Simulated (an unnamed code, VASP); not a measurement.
# YMg2O2: VASP beside the unnamed code

The input INCAR:

```
SYSTEM = YMg2O2
PREC = Accurate
ENCUT = 600
EDIFF = 1E-7
ISMEAR = 0
SIGMA = 0.1
LREAL = .FALSE.
LASPH = .TRUE.
NELM = 100
ALGO = Normal
ISIF = 3
LWAVE = .FALSE.
LCHARG = .FALSE.
GGA = PE
IBRION = 2
NSW = 100
EDIFFG = -0.01
```

KPOINTS

```
regular mesh
0
G
  14 14 14
  0 0 0
```

The input POSCAR:

```
YMg2O2
1.0
   -1.9445890011      1.9445890011      4.7718628083
    1.9445890011     -1.9445890011      4.7718628083
    1.9445890011      1.9445890011     -4.7718628083
Y Mg O
1 2 2
Direct
    0.0000000000      0.0000000000      0.0000000000
    0.3294078539      0.3294078539      0.0000000000
    0.6705921461      0.6705921461      0.0000000000
    0.7500000000      0.2500000000      0.5000000000
    0.2500000000      0.7500000000      0.5000000000
```

Input for the unnamed code:

```yaml
crystal:
  lattice:
    - [-1.9445890011, 1.9445890011, 4.7718628083]
    - [1.9445890011, -1.9445890011, 4.7718628083]
    - [1.9445890011, 1.9445890011, -4.7718628083]
  atoms:
    - { symbol: "Y", position: [0.0, 0.0, 0.0] }
    - { symbol: Mg, position: [0.3294078539, 0.3294078539, 0.0] }
    - { symbol: Mg, position: [0.6705921461, 0.6705921461, 0.0] }
    - { symbol: O, position: [0.75, 0.25, 0.5] }
    - { symbol: O, position: [0.25, 0.75, 0.5] }
basis:
  ecutwfc: 420
kpoints:
  mp_grid: { grid: [14, 14, 14] }
hamiltonian:
  xc: pbe
scf:
  occupations: { method: gaussian, width: 0.1 }
output:
  forces: true
  stress: true
  eigenvalues: true
relax:
  adjacent_minimum: "off"
  f_tol: 0.01
  max_steps: 80
  cell: { stress_tol: 0.05 }
```

Change from the starting cell: species swapped into the ErSi2Ru2 type (I4/mmm, No. 139).

Alike in both runs: task relaxation of cell and atoms; functional PBE; k mesh 14 × 14 × 14; occupations gaussian, width 0.1 eV; no spin polarisation.

|  | VASP | unnamed code |
| --- | --- | --- |
| version | VASP 6.6.1 | unnamed code |
| potentials or method | VASP PAW PBE potentials, release 64 (Y_sv, Mg, O) | scalar-relativistic, plane waves, PAW |
| plane-wave cutoff (eV) | 600 | 420 |
| valence electrons in the cell | 27 | 43 |

VASP gave:

```
gap on the k mesh at the Fermi level, each at its own relaxed structure (eV)  : none
relaxed volume (Å³/atom)                                                      : 14.39
relaxed length of the cell vector where the two differ most in proportion (Å) : 5.505
```

Problem. Estimate the unnamed code's values.

Solution. gap on the k mesh at the Fermi level, each at its own relaxed structure (eV): none; relaxed volume (Å³/atom): 14.47; relaxed length of the cell vector where the two differ most in proportion (Å): 5.521.

A gap of «none» marks a metal or a gap that the smearing closes. VASP's potentials hold 27 valence electrons a cell and the unnamed code's 43, so a difference there can come from the potentials and not from the codes.

Cost of the runs:

- unnamed code: 90 s of wall time on 1 thread of an Arm Neoverse V2, started by `dft run input.yaml --threads 1 --pin off --max-ram 2560MiB --backend cpu --events-out ev --progress --plain --runs-dir out`.

Each run was timed once on a host shared with other jobs, which can slow it. The unnamed code's time covers its whole relaxation, of 4 steps. The unnamed code was a development build.
